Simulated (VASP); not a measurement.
# SiC52 (a cell with a defect) in VASP: relaxation of the atoms with PBE

Aim: the relaxation of the atoms of SiC52 (a cell with a defect) with PBE.

Everything below comes from runs of VASP 6.6.1. Logs are shortened: lines on timing, memory, paths and dates and some standing lists are left out, and cuts for length are marked.

## 1. The cell of the first run

The cell holds a defect, 53 atoms: a = 7.576 Å, b = 7.576 Å, c = 7.576 Å, α = 60.00°, β = 60.00°, γ = 60.00°.

## 2. Relaxation of the atoms, PBE (atoms taken out)

The input, INCAR:

```
SYSTEM = SiC52
PREC = Accurate
ENCUT = 520
EDIFF = 1E-6
ISMEAR = 0
SIGMA = 0.01
LREAL = Auto
LASPH = .True.
NELM = 80
ALGO = Normal
ISIF = 2
LWAVE = .False.
LCHARG = .False.
GGA = PE
IBRION = 2
NSW = 80
EDIFFG = -0.025
LUSENCCL = .False.
```

The input, KPOINTS:

```
regular mesh
0
Gamma
  2 2 2
  0 0 0
```

The input, POSCAR:

```
SiC52
1.0
   -5.3572106018      5.3572106018      0.0000000000
   -5.3572106018      0.0000000000      5.3572106018
    0.0000000000      5.3572106018      5.3572106018
Si C
1 52
Direct
    1.0018391557      0.6536012329      0.6677803919
    0.3333333333      0.6666666667      0.6666666667
    1.0000000000      0.0000000000      0.6666666667
    1.0000000000      0.6666666667      0.0000000000
    0.6666666667      0.6666666667      0.6666666667
    0.3333333333      0.0000000000      0.6666666667
    0.3333333333      0.6666666667      0.0000000000
    1.0000000000      0.3333333333      0.6666666667
    1.0000000000      0.0000000000      0.0000000000
    1.0000000000      0.6666666667      0.3333333333
    0.6666666667      0.0000000000      0.6666666667
    0.6666666667      0.6666666667      0.0000000000
    0.3333333333      0.3333333333      0.6666666667
    0.3333333333      0.0000000000      0.0000000000
    0.3333333333      0.6666666667      0.3333333333
    1.0000000000      0.3333333333      0.0000000000
    1.0000000000      0.0000000000      0.3333333333
    0.6666666667      0.3333333333      0.6666666667
    0.6666666667      0.0000000000      1.0000000000
    0.6666666667      0.6666666667      0.3333333333
    0.3333333333      0.3333333333      0.0000000000
    0.3333333333      0.0000000000      0.3333333333
    1.0000000000      0.3333333333      0.3333333333
    0.6666666667      0.3333333333      0.0000000000
    0.6666666667      0.0000000000      0.3333333333
    0.3333333333      0.3333333333      0.3333333333
    0.6666666667      0.3333333333      0.3333333333
    0.9166666667      0.9166666667      0.2500000000
    0.2500000000      0.9166666667      0.2500000000
    0.9166666667      0.2500000000      0.2500000000
    0.9288161905      0.9044749424      0.5780873664
    0.5833333333      0.9166666667      0.2500000000
    0.2500000000      0.2500000000      0.2500000000
    0.2500000000      0.9166666667      0.5833333333
    0.9166666667      0.5833333333      0.2500000000
    0.9166666667      0.2500000000      0.5833333333
    0.9166666667      0.9166666667      0.9166666667
    0.5833333333      0.2500000000      0.2500000000
    0.5833333333      0.9166666667      0.5833333333
    0.2500000000      0.5833333333      0.2500000000
    0.2500000000      0.2500000000      0.5833333333
    0.2500000000      0.9166666667      0.9166666667
    0.9079338645      0.5832706994      0.5848169702
    0.9166666667      0.2500000000      0.9166666667
    0.5833333333      0.5833333333      0.2500000000
    0.5833333333      0.2500000000      0.5833333333
    0.5833333333      0.9166666667      0.9166666667
    0.2438980414      0.5756241145      0.5760219850
    0.2500000000      0.2500000000      0.9166666667
    0.5833333333      0.5833333333      0.5833333333
    0.5833333333      0.2500000000      0.9166666667
    0.2500000000      0.5833333333      0.9166666667
    0.5833333333      0.5833333333      0.9166666667
```

Potentials or basis: VASP PAW PBE potentials, release 64 (Si, C).

Command:

```
cat potpaw_PBE.64/Si/POTCAR potpaw_PBE.64/C/POTCAR > POTCAR
mpirun -np 1 vasp_std > vasp.out
```

OUTCAR:

```text
SYSTEM = SiC52
   PREC = Accurate
   ENCUT = 520
   EDIFF = 1E-6
   ISMEAR = 0
   LREAL = Auto
   LASPH = .True.
   NELM = 80
   ISIF = 2
   GGA = PE
   IBRION = 2
   NSW = 80
   EDIFFG = -0.025

 ion  position               nearest neighbor table
   1  0.002  0.654  0.668-  48 1.50  43 1.53  31 1.55   8 2.44  13 2.47  16 2.47  10 2.49   5 2.50
                            15 2.52  12 2.53   2 2.56   4 2.56  17 2.58  11 2.58
   2  0.333  0.667  0.667-  34 1.55  50 1.55  52 1.55  48 1.68   1 2.56
   3  0.000  0.000  0.667-  34 1.55  36 1.55  37 1.55  31 1.58
   4  0.000  0.667  0.000-  35 1.55  37 1.55  52 1.55   1 2.56
   5  0.667  0.667  0.667-  43 1.49  39 1.55  53 1.55  50 1.55   1 2.50
   6  0.333  0.000  0.667-  34 1.55  39 1.55  41 1.55  42 1.55
   7  0.333  0.667  0.000-  40 1.55  42 1.55  52 1.55  53 1.55
   8  0.000  0.333  0.667-  36 1.55  41 1.55  44 1.55  43 1.55   1 2.44
   9  0.000  0.000  0.000-  37 1.55  28 1.55  42 1.55  44 1.55
  10  0.000  0.667  0.333-  28 1.55  35 1.55  40 1.55  43 1.56   1 2.49
  11  0.667  0.000  0.667-  46 1.55  47 1.55  39 1.55  31 1.62   1 2.58
  12  0.667  0.667  0.000-  45 1.55  47 1.55  53 1.55   1 2.53
  13  0.333  0.333  0.667-  48 1.50  46 1.55  41 1.55  49 1.55   1 2.47
  14  0.333  0.000  0.000-  42 1.55  29 1.55  47 1.55  49 1.55
  15  0.333  0.667  0.333-  48 1.51  40 1.55  45 1.55  29 1.55   1 2.52
  16  0.000  0.333  0.000-  44 1.55  30 1.55  49 1.55   1 2.47
  17  0.000  0.000  0.333-  31 1.52  28 1.55  30 1.55  29 1.55   1 2.58
  18  0.667  0.333  0.667-  36 1.55  50 1.55  51 1.55  46 1.55
[... 33 lines left out ...]
  52  0.250  0.583  0.917-   2 1.55   4 1.55   7 1.55  21 1.55
  53  0.583  0.583  0.917-   5 1.55   7 1.55  24 1.55  12 1.55

  LATTYP: Found a face centered cubic cell.
 ALAT       =    10.7144212036

  Lattice vectors:

 A1 = (  -5.3572106018,   5.3572106018,   0.0000000000)
 A2 = (  -5.3572106018,   0.0000000000,   5.3572106018)
 A3 = (   0.0000000000,   5.3572106018,   5.3572106018)

Analysis of symmetry for initial positions (statically):
=====================================================================
 Subroutine PRICEL returns:
 Original cell was already a primitive cell.

 Routine SETGRP: Setting up the symmetry group for a
 face centered cubic supercell.

 Subroutine GETGRP returns: Found  1 space group operations
 (whereof  1 operations were pure point group operations)
 out of a pool of 48 trial point group operations.

The static configuration has the point symmetry C_1 .

Analysis of symmetry for dynamics (positions and initial velocities):
=====================================================================
 Subroutine PRICEL returns:
 Original cell was already a primitive cell.

 Routine SETGRP: Setting up the symmetry group for a
 face centered cubic supercell.

 Subroutine GETGRP returns: Found  1 space group operations
 (whereof  1 operations were pure point group operations)
[... 215 lines left out ...]
   IVDW    =     0    specifies the selected vdW correction
   LEPSILON=     F    determine dielectric tensor
   LRPA    =     F    only Hartree local field effects (RPA)
 conjugate gradient relaxation of ions
 non-spin polarized calculation
 Gauss-broadening in eV      SIGMA  =   0.01
  energy-cutoff  :      520.00
  volume of cell :      307.50
 maximum number of plane-waves:      8363
   NGX = 29   NGY = 29   NGZ = 29

--------------------------------------- Ionic step        1  -------------------------------------------

 number of electron     212.0000000 magnetization

 Free energy of the ion-electron system (eV)
  ---------------------------------------------------
  ext. energy  EPLUGINS =         0.00000000
  ---------------------------------------------------
  free energy    TOTEN  =      -465.18859672 eV

  energy without entropy =     -465.18745063  energy(sigma->0) =     -465.18802368

------------------------ aborting loop because EDIFF is reached ----------------------------------------

  FORCE on cell =-STRESS in cart. coord.  units (eV):
  Direction    XX          YY          ZZ          XY          YZ          ZX
  --------------------------------------------------------------------------------------
  -------------------------------------------------------------------------------------
  Total       24.9960352     23.7205976     26.0918455    -12.0156930    -11.5836942     -8.3884174
  in kB      130.2373512    123.5919127    135.9468739    -62.6056099    -60.3547579    -43.7063419
  external PRESSURE =     129.9253793 kB  Pullay stress =       0.0000000 kB
[... 242 lines left out ...]
  FREE ENERGIE OF THE ION-ELECTRON SYSTEM (eV)
  ---------------------------------------------------
  free  energy   TOTEN  =      -470.5037129931 eV

  energy  without entropy=     -470.5024841588  energy(sigma->0) =     -470.50309858

[... ionic steps 4 to 18 ...]

--------------------------------------- Ionic step       19  -------------------------------------------

 number of electron     212.0000002 magnetization

------------------------ aborting loop because EDIFF is reached ----------------------------------------
[... 169 lines left out ...]
--------------------------------------- Ionic step       21  -------------------------------------------

 number of electron     212.0000002 magnetization

 Free energy of the ion-electron system (eV)
  ---------------------------------------------------
  ext. energy  EPLUGINS =         0.00000000
  ---------------------------------------------------
  free energy    TOTEN  =      -472.67511878 eV

  energy without entropy =     -472.67319080  energy(sigma->0) =     -472.67415479

 E-fermi :  10.0735     XC(G=0): -13.1916

 val. band max:       10.0705914798   @ k =   0.5000   0.0000   0.5000
 cond. band min:      10.1381271252   @ k =   0.0000   0.0000   0.5000
 fundamental gap:      0.0675356455
 Fermi energy:        10.0734681740

 k-point     1 :       0.0000    0.0000    0.0000
  band No.  band energies     occupation
      1     -11.6331      2.00000
      2      -8.8134      2.00000
      3      -8.7890      2.00000
      4      -8.7879      2.00000
      5      -8.7205      2.00000
      6      -8.6853      2.00000
[... 957 lines left out ...]
    117      16.7943      0.00000
    118      16.9187      0.00000
 [bands above 118 left out]

------------------------ aborting loop because EDIFF is reached ----------------------------------------

  FORCE on cell =-STRESS in cart. coord.  units (eV):
  Direction    XX          YY          ZZ          XY          YZ          ZX
  --------------------------------------------------------------------------------------
  -------------------------------------------------------------------------------------
  Total        9.2746966      9.3147502      9.2873141    -12.4985882    -12.5021787    -12.5000640
  in kB       48.3241405     48.5328328     48.3898817    -65.1216489    -65.1403562    -65.1293383
  external PRESSURE =      48.4156184 kB  Pullay stress =       0.0000000 kB
[... 68 lines left out ...]
  FREE ENERGIE OF THE ION-ELECTRON SYSTEM (eV)
  ---------------------------------------------------
  free  energy   TOTEN  =      -472.6751187766 eV

  energy  without entropy=     -472.6731908044  energy(sigma->0) =     -472.67415479

 reached required accuracy - stopping structural energy minimisation
```

It took 48 min on 1 × NVIDIA H100 80GB with 1 thread of AMD EPYC 7R13 (Zen 3), shared host; peak memory 1.6 GiB.

What came out:

```yaml
Free_energy: -472.6751 eV
Energy_gained_by_relaxing: 141.3 meV/atom
Ionic_steps: 21
Pressure_after_relaxing: 4.8 GPa
Largest_force_after_relaxing: 0.024 eV/Å
Band_gap_on_the_k_mesh: zero (bands 106 and 107 overlap by 0.92 eV)
```

Forces on the atoms (eV/Å):
```
Si   0.014  0.013  0.015
C    0.001 -0.002  0.002
C   -0.002  0.000  0.001
C   -0.005 -0.001 -0.007
C   -0.004  0.003 -0.007
C   -0.003 -0.003 -0.003
C    0.006 -0.004 -0.006
C    0.001 -0.005  0.003
C   -0.005 -0.002  0.002
C    0.006 -0.003 -0.001
C    0.002  0.012 -0.002
C   -0.002 -0.001 -0.002
C   -0.003  0.000  0.007
C   -0.004  0.002 -0.007
C   -0.002  0.004 -0.001
C    0.006  0.000  0.004
C   -0.002  0.002  0.008
C   -0.005 -0.007 -0.013
C   -0.004  0.002  0.003
C    0.001  0.000  0.002
C   -0.002 -0.004  0.003
C    0.003  0.001 -0.004
C    0.001  0.002  0.004
C   -0.001  0.004  0.011
C   -0.010  0.005  0.001
C   -0.003 -0.006  0.010
C    0.002 -0.001 -0.006
C    0.010  0.000  0.001
C    0.001 -0.001  0.003
C    0.009 -0.001  0.009
C   -0.003 -0.010 -0.006
C    0.013  0.008 -0.003
C    0.006  0.003  0.006
C   -0.002 -0.005 -0.006
C    0.000  0.001 -0.009
C    0.004 -0.001 -0.007
C   -0.001  0.002  0.003
C    0.000  0.003  0.007
C   -0.008 -0.006 -0.002
C    0.000  0.008 -0.001
C   -0.004 -0.007 -0.003
C   -0.008 -0.006 -0.005
C    0.003 -0.004  0.004
C   -0.002  0.009 -0.009
C    0.001  0.004  0.001
C   -0.006  0.002 -0.001
C    0.011 -0.010 -0.004
C    0.000  0.000 -0.005
C    0.002  0.003  0.000
C   -0.004 -0.003  0.005
C   -0.004 -0.001 -0.001
C   -0.009  0.004  0.002
C    0.007 -0.003  0.004
```

Step by step:
| step | energy change (eV) | largest force (eV/Å) | pressure (GPa) |
| --- | --- | --- | --- |
| 1 | 0.0000 | 16.7412 | 12.99 |
| 2 | 5.9182 | 12.1327 | 14.10 |
| 3 | -5.3151 | 5.5212 | 7.13 |
| 4 | -5.3959 | 4.8725 | 7.20 |
| 5 | -5.4127 | 4.3970 | 7.29 |
| 6 | -6.0311 | 3.6181 | 7.15 |
| 7 | -6.4181 | 2.6680 | 6.77 |
| 8 | -7.1673 | 1.6175 | 5.57 |
| 9 | -7.1853 | 1.4368 | 5.44 |
| 10 | -7.4085 | 0.9795 | 4.93 |
| 11 | -7.4216 | 0.7359 | 4.97 |
| 12 | -7.4614 | 0.3832 | 4.84 |
| 13 | -7.4659 | 0.2967 | 4.86 |
| 14 | -7.4821 | 0.1470 | 4.85 |
| 15 | -7.4823 | 0.1317 | 4.85 |
| 16 | -7.4850 | 0.1051 | 4.84 |
| 17 | -7.4856 | 0.0681 | 4.84 |
| 18 | -7.4862 | 0.0431 | 4.84 |
| 19 | -7.4862 | 0.0459 | 4.84 |
| 20 | -7.4865 | 0.0275 | 4.84 |
| 21 | -7.4865 | 0.0239 | 4.84 |

Final structure:
```yaml
crystal:
  lattice:
    - [-5.35721, 5.35721, 0.00000]
    - [-5.35721, 0.00000, 5.35721]
    - [0.00000, 5.35721, 5.35721]
  atoms:
    - { symbol: Si, position: [0.95939, 0.62536, 0.78841] }
    - { symbol: C, position: [0.33828, 0.66577, 0.66456] }
    - { symbol: C, position: [0.99976, 0.00424, 0.66458] }
    - { symbol: C, position: [0.00943, 0.67551, 0.99152] }
    - { symbol: C, position: [0.66390, 0.66582, 0.66458] }
    - { symbol: C, position: [0.33371, 0.99971, 0.66537] }
    - { symbol: C, position: [0.33251, 0.66631, 0.00122] }
    - { symbol: C, position: [0.99981, 0.32991, 0.66456] }
    - { symbol: C, position: [0.00023, 0.99854, 0.00121] }
    - { symbol: C, position: [0.99916, 0.66522, 0.33744] }
    - { symbol: C, position: [0.66387, 0.00431, 0.66456] }
    - { symbol: C, position: [0.65607, 0.67554, 0.99147] }
    - { symbol: C, position: [0.33831, 0.32989, 0.66453] }
    - { symbol: C, position: [0.33249, 0.99855, 0.00120] }
    - { symbol: C, position: [0.33066, 0.66521, 0.33748] }
    - { symbol: C, position: [0.00952, 0.32212, 0.99137] }
    - { symbol: C, position: [0.99913, 0.99677, 0.33740] }
    - { symbol: C, position: [0.66808, 0.33417, 0.66215] }
    - { symbol: C, position: [0.66715, 0.00078, 0.99734] }
    - { symbol: C, position: [0.66919, 0.66780, 0.32628] }
    - { symbol: C, position: [0.33472, 0.33327, 0.99727] }
    - { symbol: C, position: [0.33383, 0.99992, 0.33173] }
    - { symbol: C, position: [0.00171, 0.33530, 0.32625] }
    - { symbol: C, position: [0.66716, 0.33328, 0.99730] }
    - { symbol: C, position: [0.66692, 0.99994, 0.33173] }
    - { symbol: C, position: [0.33391, 0.33302, 0.33171] }
    - { symbol: C, position: [0.66923, 0.33533, 0.32623] }
    - { symbol: C, position: [0.91645, 0.91506, 0.25200] }
    - { symbol: C, position: [0.24896, 0.91504, 0.25199] }
    - { symbol: C, position: [0.91909, 0.25362, 0.24072] }
    - { symbol: C, position: [0.90872, 0.92818, 0.58685] }
    - { symbol: C, position: [0.58429, 0.91730, 0.24659] }
    - { symbol: C, position: [0.25120, 0.25040, 0.24656] }
    - { symbol: C, position: [0.25100, 0.91699, 0.58101] }
    - { symbol: C, position: [0.91900, 0.58517, 0.24085] }
    - { symbol: C, position: [0.91791, 0.25179, 0.57710] }
    - { symbol: C, position: [0.91837, 0.92035, 0.91366] }
    - { symbol: C, position: [0.58434, 0.25038, 0.24656] }
    - { symbol: C, position: [0.58346, 0.91702, 0.58103] }
    - { symbol: C, position: [0.24898, 0.58256, 0.25199] }
    - { symbol: C, position: [0.25105, 0.24948, 0.58101] }
    - { symbol: C, position: [0.25010, 0.91612, 0.91619] }
    - { symbol: C, position: [0.90878, 0.57477, 0.58684] }
    - { symbol: C, position: [0.91836, 0.24615, 0.91362] }
    - { symbol: C, position: [0.58748, 0.58514, 0.24081] }
    - { symbol: C, position: [0.58572, 0.25175, 0.57707] }
    - { symbol: C, position: [0.58007, 0.92039, 0.91367] }
    - { symbol: C, position: [0.26217, 0.57475, 0.58688] }
    - { symbol: C, position: [0.25435, 0.24610, 0.91359] }
    - { symbol: C, position: [0.58573, 0.58400, 0.57710] }
    - { symbol: C, position: [0.58445, 0.25056, 0.91297] }
    - { symbol: C, position: [0.25429, 0.58446, 0.91366] }
    - { symbol: C, position: [0.58008, 0.58450, 0.91362] }
```

Caveat: the k points lie up to 0.51 Å⁻¹ apart, too coarse for converged energies and pressures of a metal; the cell differs from its parent crystal (atoms taken out).

The gap in the log of VASP goes by the Fermi energy; the results here count the filled bands.